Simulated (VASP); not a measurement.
# Pd (Fd-3m) in VASP: further runs

Pd is run at these levels: r2SCAN; tasks: single point.

Program: VASP 6.6.1. These are calculated values, not measurements. Logs are shortened: lines on timing, memory, paths and dates and some standing lists are left out, and cuts for length are marked.

### 1 The cell of the first run

It takes space group Fd-3m (No. 227, cubic). The conventional cell has a = 5.496 Å, b = 5.496 Å, c = 5.496 Å, α = 90.00°, β = 90.00°, γ = 90.00°. Pd (site symmetry -43m) has 4 Pd at 2.38 Å within 3.1 Å.

This isn't the form of Pd at room conditions, which is fcc.

### 2 Single point, r2SCAN, collinear spin (20.75 Å³/atom)

The input, POSCAR:

```
Pd
1.0
    0.0000000000      2.7477518024      2.7477518024
    2.7477518024      0.0000000000      2.7477518024
    2.7477518024      2.7477518024      0.0000000000
Pd
2
Direct
    0.1250000000      0.1250000000      0.1250000000
    0.8750000000      0.8750000000      0.8750000000
```

The input, INCAR.step1:

```
SYSTEM = Pd
PREC = Accurate
ENCUT = 520
ISMEAR = -1
SIGMA = 0.05
LREAL = .False.
LASPH = .True.
NELM = 150
ISPIN = 2
MAGMOM = -0.52 -0.52
LMAXMIX = 4
NBANDS = 21
GGA = PE
ALGO = Normal
EDIFF = 1E-4
LWAVE = .True.
LCHARG = .False.
```

The input, INCAR.step2:

```
SYSTEM = Pd
PREC = Accurate
ENCUT = 520
EDIFF = 1E-6
ISMEAR = -1
SIGMA = 0.05
LREAL = .False.
LASPH = .True.
NELM = 150
ALGO = Normal
ISIF = 2
LWAVE = .False.
LCHARG = .True.
ISPIN = 2
MAGMOM = -0.52 -0.52
LORBIT = 11
LMAXMIX = 4
METAGGA = R2SCAN
LMIXTAU = .True.
LELF = .True.
LVHAR = .True.
NBANDS = 21
ISTART = 1
```

The input, KPOINTS:

```
Automatic mesh
0
Gamma
  11 11 11
  0 0 0
```

Potentials or basis: VASP PAW PBE potentials, release 64 (Pd).

Started as:

```bash
> cat potpaw_PBE.64/Pd/POTCAR > POTCAR
> cp INCAR.step1 INCAR
> mpirun -np 1 vasp_std > vasp.out
> cp INCAR.step2 INCAR
> mpirun -np 1 vasp_std > vasp.out
```

OUTCAR:

```text
SYSTEM = Pd
   PREC = Accurate
   ENCUT = 520
   EDIFF = 1E-6
   ISMEAR = -1
   LREAL = .False.
   LASPH = .True.
   NELM = 150
   ISIF = 2
   ISPIN = 2
   LORBIT = 11
   METAGGA = R2SCAN
   ISTART = 1

 ion  position               nearest neighbor table
   1  0.125  0.125  0.125-   2 2.38   2 2.38   2 2.38   2 2.38
   2  0.875  0.875  0.875-   1 2.38   1 2.38   1 2.38   1 2.38

  LATTYP: Found a face centered cubic cell.
 ALAT       =     5.4955036048

  Lattice vectors:

 A1 = (   0.0000000000,   2.7477518024,   2.7477518024)
 A2 = (   2.7477518024,   0.0000000000,   2.7477518024)
 A3 = (   2.7477518024,   2.7477518024,   0.0000000000)

Analysis of symmetry for initial positions (statically):
=====================================================================
 Subroutine PRICEL returns:
 Original cell was already a primitive cell.

 Routine SETGRP: Setting up the symmetry group for a
 face centered cubic supercell.

 Subroutine GETGRP returns: Found 48 space group operations
 (whereof 12 operations were pure point group operations)
 out of a pool of 48 trial point group operations.

The static configuration has the point symmetry D_3d.
 The point group associated with its full space group is O_h .

Analysis of symmetry for dynamics (positions and initial velocities):
=====================================================================
 Subroutine PRICEL returns:
 Original cell was already a primitive cell.

 Routine SETGRP: Setting up the symmetry group for a
 face centered cubic supercell.

 Subroutine GETGRP returns: Found 48 space group operations
 (whereof 12 operations were pure point group operations)
 out of a pool of 48 trial point group operations.

The dynamic configuration has the point symmetry D_3d.
 The point group associated with its full space group is O_h .

Analysis of structural, dynamic, and magnetic symmetry:
=====================================================================
 Subroutine PRICEL returns:
 Original cell was already a primitive cell.

 Routine SETGRP: Setting up the symmetry group for a
 face centered cubic supercell.

 Subroutine GETGRP returns: Found 48 space group operations
 (whereof 12 operations were pure point group operations)
 out of a pool of 48 trial point group operations.

The overall configuration has the point symmetry D_3d.
 The point group associated with its full space group is O_h .

 Subroutine INISYM returns: Found 48 space group operations
 (whereof 12 operations are pure point group operations),
 and found     1 'primitive' translations

----------------------------------------------------------------------------------------

                                     Primitive cell

  volume of cell :      41.4918

  direct lattice vectors                    reciprocal lattice vectors
     0.000000000  2.747751802  2.747751802    -0.181966945  0.181966945  0.181966945
     2.747751802  0.000000000  2.747751802     0.181966945 -0.181966945  0.181966945
     2.747751802  2.747751802  0.000000000     0.181966945  0.181966945 -0.181966945

  length of vectors
     3.885907865  3.885907865  3.885907865     0.315175993  0.315175993  0.315175993

  position of ions in fractional coordinates (direct lattice)
     0.125000000  0.125000000  0.125000000
     0.875000000  0.875000000  0.875000000

  ion indices of the primitive-cell ions
   primitive index   ion index
                 1           1
                 2           2

----------------------------------------------------------------------------------------

 KPOINTS: Automatic mesh

Automatic generation of k-mesh.
 Grid dimensions read from file:
 generate k-points for:   11   11   11

 Generating k-lattice:

  Cartesian coordinates                     Fractional coordinates (reciprocal lattice)
    -0.016542450  0.016542450  0.016542450     0.090909091  0.000000000  0.000000000
     0.016542450 -0.016542450  0.016542450     0.000000000  0.090909091  0.000000000
     0.016542450  0.016542450 -0.016542450     0.000000000  0.000000000  0.090909091

  Length of vectors
     0.028652363  0.028652363  0.028652363

  Shift w.r.t. Gamma in fractional coordinates (k-lattice)
     0.000000000  0.000000000  0.000000000

 Subroutine IBZKPT returns following result:
 ===========================================

 Found     56 irreducible k-points:

 Following reciprocal coordinates:
            Coordinates               Weight
  0.000000  0.000000  0.000000      1.000000
  0.090909  0.000000  0.000000      8.000000
  0.181818  0.000000  0.000000      8.000000
  0.272727  0.000000  0.000000      8.000000
  0.363636  0.000000  0.000000      8.000000
  0.454545  0.000000  0.000000      8.000000
[... 16 lines left out ...]
 -0.272727  0.181818  0.000000     24.000000
 -0.181818  0.181818  0.000000     12.000000
 [... further k-points ...]
   k-points           NKPTS =     56   k-points in BZ     NKDIM =     56   number of bands    NBANDS=     21
   number of dos      NEDOS =    301   number of ions     NIONS =      2
   total plane-waves  NPLWV =  27000
   dimension x,y,z NGX =    30 NGY =   30 NGZ =   30
   dimension x,y,z NGXF=    60 NGYF=   60 NGZF=   60
   ions per type =               2
   NGX,Y,Z   is equivalent  to a cutoff of  12.83, 12.83, 12.83 a.u.
   NGXF,Y,Z  is equivalent  to a cutoff of  25.67, 25.67, 25.67 a.u.
 SYSTEM =  Pd
   PREC   = accura    normal or accurate (medium, high low for compatibility)
   ISTART =      1    job   : 0-new  1-cont  2-samecut
   ICHARG =      0    charge: 1-file 2-atom 10-const
   ISPIN  =      2    spin polarized calculation?
   LNONCOLLINEAR =      F non collinear calculations
   LSORBIT =      F    spin-orbit coupling
   LASPH  =      T    aspherical Exc in radial PAW
   ENCUT  =  520.0 eV  38.22 Ry    6.18 a.u.   7.23  7.23  7.23*2*pi/ulx,y,z
   NELM   =    150;   NELMIN=  2; NELMDL=  0     # of ELM steps
   EDIFF  = 0.1E-05   stopping-criterion for ELM
   LREAL  =      F    real-space projection
   EDIFFG = 0.1E-04   stopping-criterion for IOM
   NSW    =      0    number of steps for IOM
   IBRION =     -1    ionic relax: 0-MD 1-quasi-New 2-CG
   NFREE  =      0    steps in history (QN), initial steepest desc. (CG)
   ISIF   =      2    stress and relaxation
   ISYM   =      2    0-nonsym 1-usesym 2-fastsym
   POTIM  = 0.5000    time-step for ionic-motion
   TEBEG  =    0.0;   TEEND  =   0.0 temperature during run
   PSTRESS=    0.0 pullay stress
   NELECT =      20.0000    total number of electrons
   NUPDOWN=      -1.0000    fix difference up-down
   EMIN   =  10.00;   EMAX   =-10.00  energy-range for DOS
   EFERMI =   0.00;   METHOD = LEGACY
   ISMEAR =    -1;   SIGMA  =   0.05  broadening in eV -4-tet -1-fermi 0-gaus
   EFERMI_NEDOS =   21; number of points for ismear=-14 and -15
   IALGO  =     38    algorithm
   IMIX   =      4    mixing-type and parameters
     AMIX     =   0.40;   BMIX     =  1.00
     AMIX_MAG =   1.60;   BMIX_MAG =  1.00
  volume/ion in A,a.u.               =      20.75       140.00
  Fermi-wavevector in a.u.,A,eV,Ry     =   1.283603  2.425658 22.417451  1.647636
  Thomas-Fermi vector in A             =   2.415846
   LORBIT       =     11    0 simple, 1 ext, 2 COOP (PROOUT), +10 PAW based schemes
   METAGGA = R2SCAN    functional components
   LHFCALC =     F    Hartree Fock is set to
   AEXX    =    0.0000 exact exchange contribution
   IVDW    =     0    specifies the selected vdW correction
   LEPSILON=     F    determine dielectric tensor
   LRPA    =     F    only Hartree local field effects (RPA)
 spin polarized calculation
  energy-cutoff  :      520.00
  volume of cell :       41.49
 maximum number of plane-waves:      1139
 NGX is ok and might be reduce to    30

 number of electron      19.9999995 magnetization      -1.1225765

 Free energy of the ion-electron system (eV)
  ---------------------------------------------------
  ext. energy  EPLUGINS =         0.00000000
  ---------------------------------------------------
  free energy    TOTEN  =       -43.34578409 eV

  energy without entropy =      -43.32256147  energy(sigma->0) =      -43.33417278

 E-fermi :   5.7278     XC(G=0): -11.5111

 val. band max:        5.7149513755   @ k =  -0.4545   0.3636   0.0909
 cond. band min:       5.7321719650   @ k =   0.4545   0.0909   0.0000
 fundamental gap:      0.0172205895
 Fermi energy:         5.7278311182

 spin component 1

 k-point     1 :       0.0000    0.0000    0.0000
  band No.  band energies     occupation
      1       0.2189      1.00000
      2       1.4485      1.00000
      3       1.4485      1.00000
      4       1.7307      1.00000
      5       1.7307      1.00000
      6       1.7307      1.00000
[... 13 lines left out ...]
     20      21.3443      0.00000
     21      21.3443      0.00000
[... 529 lines left out ...]
 k-point    24 :      -0.1818    0.1818    0.0000
  band No.  band energies     occupation
      1       1.0712      1.00000
      2       1.2450      1.00000
      3       1.6013      1.00000
      4       1.8310      1.00000
      5       1.9844      1.00000
      6       2.4933      1.00000
[... 13 lines left out ...]
     20      23.9056      0.00000
     21      26.6077      0.00000

 [... further k-points ...]

 spin component 2

 k-point     1 :       0.0000    0.0000    0.0000
  band No.  band energies     occupation
      1       0.2015      1.00000
      2       1.0188      1.00000
      3       1.0188      1.00000
      4       1.2529      1.00000
      5       1.2529      1.00000
      6       1.2529      1.00000
[... 13 lines left out ...]
     20      21.2225      0.00000
     21      21.2225      0.00000
[... 529 lines left out ...]
 k-point    24 :      -0.1818    0.1818    0.0000
  band No.  band energies     occupation
      1       0.6209      1.00000
      2       0.8810      1.00000
      3       1.1615      1.00000
      4       1.5054      1.00000
      5       1.6270      1.00000
      6       2.0239      1.00000
[... 13 lines left out ...]
     20      23.7678      0.00000
     21      26.4758      0.00000

 [... further k-points ...]

------------------------ aborting loop because EDIFF is reached ----------------------------------------

  FORCE on cell =-STRESS in cart. coord.  units (eV):
  Direction    XX          YY          ZZ          XY          YZ          ZX
  --------------------------------------------------------------------------------------
  -------------------------------------------------------------------------------------
  Total        3.5743586      3.5743586      3.5743586     -0.0000000      0.0000000     -0.0000000
  in kB      138.0213278    138.0213278    138.0213278     -0.0000000      0.0000000     -0.0000000
  external PRESSURE =     138.0213278 kB  Pullay stress =       0.0000000 kB

 VOLUME and BASIS-vectors are now :
 -----------------------------------------------------------------------------
  energy-cutoff  :      520.00
  volume of cell :       41.49
      direct lattice vectors                 reciprocal lattice vectors
     0.000000000  2.747751802  2.747751802    -0.181966945  0.181966945  0.181966945
     2.747751802  0.000000000  2.747751802     0.181966945 -0.181966945  0.181966945
     2.747751802  2.747751802  0.000000000     0.181966945  0.181966945 -0.181966945

 POSITION                                       TOTAL-FORCE (eV/Angst)
 -----------------------------------------------------------------------------------
      0.68694      0.68694      0.68694        -0.000000      0.000000     -0.000000
      4.80857      4.80857      4.80857         0.000000     -0.000000      0.000000
 -----------------------------------------------------------------------------------
    total drift:                               -0.000000      0.000000      0.000000

  FREE ENERGIE OF THE ION-ELECTRON SYSTEM (eV)
  ---------------------------------------------------
  free  energy   TOTEN  =       -43.3457840904 eV

  energy  without entropy=      -43.3225614722  energy(sigma->0) =      -43.33417278

 total charge

# of ion       s       p       d       tot
------------------------------------------
    1        0.591   0.408   8.569   9.569
    2        0.591   0.408   8.569   9.569
--------------------------------------------------
tot          1.182   0.817  17.139  19.138

 magnetization (x)

# of ion       s       p       d       tot
------------------------------------------
    1        0.006   0.005  -0.559  -0.548
    2        0.006   0.005  -0.559  -0.548
--------------------------------------------------
tot          0.012   0.011  -1.118  -1.096
```

It took 6.3 min on 1 thread of Oxide Virtual Turin-like, shared host; peak memory 0.2 GiB.

What came out:

```yaml
Free_energy: -43.3458 eV
Pressure: 13.8 GPa
Net_moment: -1.12 μB per cell
Site_moments: Pd -0.55 μB
Valence_electrons_inside_the_program's_atomic_spheres: Pd 9.57
```

Caveat: the cell stands under pressure; the PAW data sets were made with another functional, which shifts forces and pressure a little.

### 3 Single point, r2SCAN, collinear spin (21.69 Å³/atom)

This run uses another cell than the first one, of 21.69 Å³/atom.

The input, POSCAR:

```
Pd
1.0
    0.0000000000      2.7887690705      2.7887690705
    2.7887690705      0.0000000000      2.7887690705
    2.7887690705      2.7887690705      0.0000000000
Pd
2
Direct
    0.1250000000      0.1250000000      0.1250000000
    0.8750000000      0.8750000000      0.8750000000
```

The input, INCAR.step1:

```
ALGO     = Normal         # electronic algorithm
EDIFF    = 1E-4           # SCF threshold, eV
ENCUT    = 520            # plane-wave cutoff, eV
GGA      = PE             # functional
ISMEAR   = -1             # smearing method
ISPIN    = 2              # spin polarisation
LASPH    = T              # aspherical terms in the spheres
LCHARG   = F              # write CHGCAR
LMAXMIX  = 4              # l up to which the mixer works
LREAL    = F              # projectors in reciprocal space
LWAVE    = T              # write WAVECAR
MAGMOM   = -0.52 -0.52    # initial moments
NBANDS   = 21             # bands
NELM     = 150            # most SCF steps
PREC     = Accurate       # precision mode
SIGMA    = 0.05           # smearing width, eV
```

The input, INCAR.step2:

```
ALGO     = Normal         # electronic algorithm
EDIFF    = 1E-6           # SCF threshold, eV
ENCUT    = 520            # plane-wave cutoff, eV
ISIF     = 2              # what is computed and relaxed
ISMEAR   = -1             # smearing method
ISPIN    = 2              # spin polarisation
ISTART   = 1            
LASPH    = T              # aspherical terms in the spheres
LCHARG   = F              # write CHGCAR
LMAXMIX  = 4              # l up to which the mixer works
LMIXTAU  = T            
LORBIT   = 11             # projections on sites
LREAL    = F              # projectors in reciprocal space
LWAVE    = F              # write WAVECAR
MAGMOM   = -0.52 -0.52    # initial moments
METAGGA  = R2SCAN         # meta-GGA
NBANDS   = 21             # bands
NELM     = 150            # most SCF steps
PREC     = Accurate       # precision mode
SIGMA    = 0.05           # smearing width, eV
```

The input, KPOINTS:

```
k-points
0
Gamma
  11 11 11
```

Potentials or basis: VASP PAW PBE potentials, release 64 (Pd).

Started as:

```bash
> cat potpaw_PBE.64/Pd/POTCAR > POTCAR
> cp INCAR.step1 INCAR
> mpirun -np 1 vasp_std > vasp.out
> cp INCAR.step2 INCAR
> mpirun -np 1 vasp_std > vasp.out
```

OUTCAR:

```text
EDIFF = 1E-6
   ENCUT = 520
   ISIF = 2
   ISMEAR = -1
   ISPIN = 2
   ISTART = 1
   LASPH = T
   LORBIT = 11
   LREAL = F
   METAGGA = R2SCAN
   NELM = 150
   PREC = Accurate

 ion  position               nearest neighbor table
   1  0.125  0.125  0.125-   2 2.42   2 2.42   2 2.42   2 2.42
   2  0.875  0.875  0.875-   1 2.42   1 2.42   1 2.42   1 2.42

  LATTYP: Found a face centered cubic cell.
 ALAT       =     5.5775381410

  Lattice vectors:

 A1 = (   0.0000000000,   2.7887690705,   2.7887690705)
 A2 = (   2.7887690705,   0.0000000000,   2.7887690705)
 A3 = (   2.7887690705,   2.7887690705,   0.0000000000)

Analysis of symmetry for initial positions (statically):
=====================================================================
 Subroutine PRICEL returns:
 Original cell was already a primitive cell.

 Routine SETGRP: Setting up the symmetry group for a
 face centered cubic supercell.

 Subroutine GETGRP returns: Found 48 space group operations
[... 776 lines left out ...]
      4       0.9555      1.00000
      5       0.9555      1.00000
      6       0.9555      1.00000
[... 565 lines left out ...]
     20      22.7902      0.00000
     21      25.4445      0.00000

 [... further k-points ...]

------------------------ aborting loop because EDIFF is reached ----------------------------------------

  FORCE on cell =-STRESS in cart. coord.  units (eV):
  Direction    XX          YY          ZZ          XY          YZ          ZX
  --------------------------------------------------------------------------------------
  -------------------------------------------------------------------------------------
  Total        2.1482332      2.1482332      2.1482332     -0.0000000     -0.0000000     -0.0000000
  in kB       79.3458730     79.3458730     79.3458730     -0.0000000     -0.0000000     -0.0000000
  external PRESSURE =      79.3458730 kB  Pullay stress =       0.0000000 kB

 VOLUME and BASIS-vectors are now :
 -----------------------------------------------------------------------------
  energy-cutoff  :      520.00
  volume of cell :       43.38
      direct lattice vectors                 reciprocal lattice vectors
     0.000000000  2.788769070  2.788769070    -0.179290571  0.179290571  0.179290571
     2.788769070  0.000000000  2.788769070     0.179290571 -0.179290571  0.179290571
     2.788769070  2.788769070  0.000000000     0.179290571  0.179290571 -0.179290571

 POSITION                                       TOTAL-FORCE (eV/Angst)
 -----------------------------------------------------------------------------------
      0.69719      0.69719      0.69719         0.000000      0.000000      0.000000
      4.88035      4.88035      4.88035        -0.000000     -0.000000     -0.000000
 -----------------------------------------------------------------------------------
    total drift:                               -0.000000      0.000000      0.000000

  FREE ENERGIE OF THE ION-ELECTRON SYSTEM (eV)
  ---------------------------------------------------
  free  energy   TOTEN  =       -43.4730675358 eV

  energy  without entropy=      -43.4463897969  energy(sigma->0) =      -43.45972867

 total charge

# of ion       s       p       d       tot
------------------------------------------
    1        0.570   0.372   8.552   9.493
    2        0.570   0.372   8.552   9.493
--------------------------------------------------
tot          1.139   0.743  17.103  18.985

 magnetization (x)

# of ion       s       p       d       tot
------------------------------------------
    1        0.006   0.005  -0.552  -0.541
    2        0.006   0.005  -0.552  -0.541
--------------------------------------------------
tot          0.012   0.010  -1.104  -1.082
```

It took 6.4 min on 1 thread of Oxide Virtual Turin-like, shared host; peak memory 0.21 GiB.

Results:

```
Free energy                                           : -43.4731 eV
Pressure                                              : 7.9 GPa
Net moment                                            : -1.11 μB per cell
Site moments                                          : Pd -0.54 μB
Valence electrons inside the program's atomic spheres : Pd 9.49
```

Levels at points of the mesh, in eV from the Fermi level:
Spin up:
| k point | band 8 | band 9 | band 10 | band 11 | band 12 | band 13 |
| --- | --- | --- | --- | --- | --- | --- |
| (0.00, 0.00, 0.00) | -1.43 | -1.43 | -0.05 | -0.05 | 12.97 | 12.97 |
Spin down:
```tsv
k point	band 8	band 9	band 10	band 11	band 12	band 13	band 14	band 15
(0.00, 0.00, 0.00)	-2.01	-2.01	-0.61	-0.61	12.85	12.85	12.85	13.07
```

Caveat: the cell stands under pressure; the PAW data sets were made with another functional, which shifts forces and pressure a little.
